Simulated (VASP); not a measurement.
Write the native input for VASP 6.6.1 that does the following.

* Task: single point
* Functional: revPBE
* Potentials or basis: VASP PAW PBE potentials, release 64 (V_sv)
* Cutoff: 500 eV
* k mesh: 8 × 8 × 8
* Occupations: fermi-dirac, width 0.1 eV
* Spin: collinear spin, ferromagnetic start
* Starting moments: [1.0] μB
* Dipole correction: no
* Further INCAR settings: ALGO = Normal; EDIFF = 1e-06; NBANDS = 16

The structure of V lies in POSCAR:

```
V
1.0
   -1.5067049050      1.5067049050      1.5067049050
    1.5067049050     -1.5067049050      1.5067049050
    1.5067049050      1.5067049050     -1.5067049050
V
1
Direct
    0.0000000000      0.0000000000      0.0000000000
```

One way to write it, as run:

INCAR

```
PREC = Accurate
ENCUT = 500
EDIFF = 1E-6
ISMEAR = -1
SIGMA = 0.1
LREAL = False
LASPH = True
NELM = 200
ALGO = Normal
ISIF = 2
LWAVE = False
LCHARG = False
ISPIN = 2
MAGMOM = 1
LORBIT = 11
LMAXMIX = 4
GGA = RE
NBANDS = 16
GGA_COMPAT = False
```

KPOINTS

```
Automatic mesh
0
Gamma
  8 8 8
```

Potentials or basis: VASP PAW PBE potentials, release 64 (V_sv).

The run is started by

```bash
$ cat potpaw_PBE.64/V_sv/POTCAR > POTCAR
$ mpirun -np 1 vasp_std > vasp.out
```

It gave:

* Pressure: -0.3 GPa
* Net moment: 0.00 μB per cell
* Valence electrons inside the program's atomic spheres: V 11.63

Caveat: the k points lie up to 0.37 Å⁻¹ apart; the moments typed at the start vanished in this run; the PAW data sets were made with another functional, which shifts forces and pressure a little.

Wall time 8.6 s on 1 thread of Intel Xeon 8481C, on a shared host, peak memory 0.13 GiB.
